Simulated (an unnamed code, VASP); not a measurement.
This is a calculation of Sn for VASP 6.6.1.

File POSCAR:

```
Sn
1.0
   -1.8946518192      1.8946518192      1.8946518192
    1.8946518192     -1.8946518192      1.8946518192
    1.8946518192      1.8946518192     -1.8946518192
Sn
1
Direct
    0.0000000000      0.0000000000      0.0000000000
```

The input INCAR.step1:

```
SYSTEM = Sn
ALGO = Normal
EDIFF = 1E-5
ENCUT = 600
GGA = PE
ISMEAR = -1
LASPH = .TRUE.
LCHARG = .FALSE.
LREAL = .FALSE.
LWAVE = .TRUE.
NBANDS = 13
NELM = 60
PREC = Accurate
SIGMA = 0.05
```

INCAR.step2

```
SYSTEM = Sn
AEXX = 1.0
AGGAC = 0.0
ALDAC = 0.0
ALGO = Normal
EDIFF = 1E-6
EDIFFG = -0.01
ENCUT = 600
GGA = PE
IBRION = 2
ISIF = 3
ISMEAR = -1
ISTART = 1
LASPH = .TRUE.
LCHARG = .FALSE.
LHFCALC = .TRUE.
LREAL = .FALSE.
LWAVE = .FALSE.
NELM = 60
NSW = 60
PREC = Accurate
PRECFOCK = Normal
SIGMA = 0.05
```

The input KPOINTS:

```
k-points
0
G
  5 5 5
  0 0 0
```

Potentials or basis: VASP PAW PBE potentials, release 64 (Sn_d).

Run with:

```console
$ cat potpaw_PBE.64/Sn_d/POTCAR > POTCAR
$ cp INCAR.step1 INCAR
$ mpirun -np 1 vasp_std > vasp.out
$ cp INCAR.step2 INCAR
$ mpirun -np 1 vasp_std > vasp.out
```

Set up the same calculation for the unnamed code. Potentials there: unnamed-code PAW.

As run (the cutoff follows the program's own potentials):

File input.yaml:

```yaml
crystal:
  lattice:
    - [-1.8946518192, 1.8946518192, 1.8946518192]
    - [1.8946518192, -1.8946518192, 1.8946518192]
    - [1.8946518192, 1.8946518192, -1.8946518192]
  atoms:
    - { symbol: Sn, position: [0.0, 0.0, 0.0] }
hamiltonian:
  xc: hf
  pseudopotentials: { kind: paw }
kpoints:
  mp_grid: { grid: [5, 5, 5] }
scf:
  occupations: { method: fermi_dirac, width: 0.05 }
output:
  forces: true
  stress: true
  eigenvalues: true
relax:
  f_tol: 0.01
  max_steps: 40
  cell: { stress_tol: 0.05 }
```

Potentials or basis: unnamed-code PAW.

The run is started by

```bash
$ dft run input.yaml --threads 2 --pin off --max-ram 5632MiB --backend cpu --events-out ev --progress --plain --runs-dir out
```

Both were run:

|  | VASP | unnamed code | unnamed code less VASP |
| --- | --- | --- | --- |
| gap on the k mesh at the Fermi level, each at its own relaxed structure (eV) | none | none | - |
| relaxed volume (Å³/atom) | 31.40 | 33.40 | +1.997 |
| relaxed cell length with the largest relative difference (Å) | 3.442 | 3.514 | +0.0715 |

VASP's potentials were made for PBE, not for HF. A gap of «none» marks a metal or a gap that the smearing closes.

The k mesh is coarse, so the values compare programs but aren't converged. Noted on VASP's run: the volume moved by over 15 %. Noted on the unnamed code's run: the volume moved by over 15 %; the plane-wave basis is chosen anew once the cell has moved, so the energies of steps on either side of that aren't comparable.

How long it took:

|  | VASP | unnamed code |
| --- | --- | --- |
| wall time | not given | 50 s |
| run on | 1 core | 2 threads |
| processor | Intel Xeon 6975P-C (Granite Rapids) | AMD EPYC 7R13 (Zen 3) |
| GPUs | none | 1 NVIDIA H100 GPU |
| launch command | `mpirun -np 1 vasp_std > vasp.out` | not recorded |

Each run was timed once on a shared host, so it is rough. The unnamed code's time covers its whole relaxation, of 6 steps. The unnamed code was a development build.
